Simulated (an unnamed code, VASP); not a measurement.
## SnO in VASP and in the unnamed code

Contents of POSCAR:

```
SnO
1.0
    0.0000000000      2.5369732559      2.5369732559
    2.5369732559      0.0000000000      2.5369732559
    2.5369732559      2.5369732559      0.0000000000
Sn O
1 1
Direct
    0.0000000000      0.0000000000      0.0000000000
    0.5000000000      0.5000000000      0.5000000000
```

The input INCAR.step1:

```
SYSTEM = SnO
PREC = Accurate
ENCUT = 520
EDIFF = 1E-5
ISMEAR = -1
SIGMA = 0.02
LREAL = .False.
LASPH = .True.
NELM = 80
ALGO = Normal
ISIF = 2
LWAVE = .True.
LCHARG = .False.
GGA = PE
NBANDS = 17
```

The input INCAR.step2:

```
SYSTEM = SnO
PREC = Accurate
ENCUT = 520
EDIFF = 1E-6
ISMEAR = -1
SIGMA = 0.02
LREAL = .False.
LASPH = .True.
NELM = 80
ALGO = Normal
ISIF = 2
LWAVE = .False.
LCHARG = .False.
GGA = PE
LHFCALC = .True.
HFSCREEN = 0.2079
PRECFOCK = Normal
ISTART = 1
NBANDS = 17
```

Contents of KPOINTS:

```
Automatic mesh
0
Gamma
  6 6 6
  0 0 0
```

Input for the unnamed code:

```yaml
crystal:
  lattice:
    - [0.0, 2.5369732559, 2.5369732559]
    - [2.5369732559, 0.0, 2.5369732559]
    - [2.5369732559, 2.5369732559, 0.0]
  atoms:
    - { symbol: Sn, position: [0.0, 0.0, 0.0] }
    - { symbol: O, position: [0.5, 0.5, 0.5] }
kpoints:
  mp_grid: { grid: [6, 6, 6] }
  band_path:
    path:
      - [0.0, 0.0, 0.0]
      - [0.5, 0.0, 0.5]
      - [0.625, 0.25, 0.625]
      - [0.375, 0.375, 0.75]
      - [0.5, 0.5, 0.5]
      - [0.5, 0.25, 0.75]
      - [0.132894, 0.145671, -0.43335]
      - [-0.102783, 0.053467, 0.470133]
      - [0.5, 0.425, 0.575]
    npoints: 1
hamiltonian:
  xc: hse06
scf:
  occupations: { method: fermi_dirac, width: 0.02 }
  n_extra_bands: 4
output:
  forces: true
  stress: true
  eigenvalues: true
  write_density: true
  write_potential: true
  elf: true
  volumetric_format: npy
```

Alike in both runs: task single point; functional HSE06; k mesh 6 × 6 × 6; occupations fermi-dirac, width 0.02 eV; no spin polarisation.

```csv
,VASP,unnamed code
version,VASP 6.6.1,unnamed code
potentials or method,"VASP PAW PBE potentials, release 64 (Sn_d, O)","plane waves, PAW"
plane-wave cutoff (eV),520,420
valence electrons in the cell,20,20
```

|  | VASP | unnamed code | unnamed code less VASP |
| --- | --- | --- | --- |
| gap on the k mesh at the Fermi level (eV) | 1.22 | 1.22 | 0.000 |
| pressure (GPa) | -0.2 | -0.2 | -0.08 |

The unnamed code's warnings: stress exchange threshold loose, stress scf threshold loose.

Run times:

|  | VASP | unnamed code |
| --- | --- | --- |
| wall time | not given | 54 s |
| run on | 1 core | 2 threads |
| processor | Intel Xeon 8259CL | Intel Xeon Platinum 8488C (Sapphire Rapids) |
| launch command | `mpirun -np 1 vasp_std > vasp.out` | `dft run input.yaml --threads 2 --pin off --max-ram 2211MiB --backend cpu --events-out ev --progress --plain --runs-dir out` |

Each run was timed once on a shared host, so it is rough. A run may also have computed things that aren't shown. The unnamed code was a development build. These times show the scale of the cost.
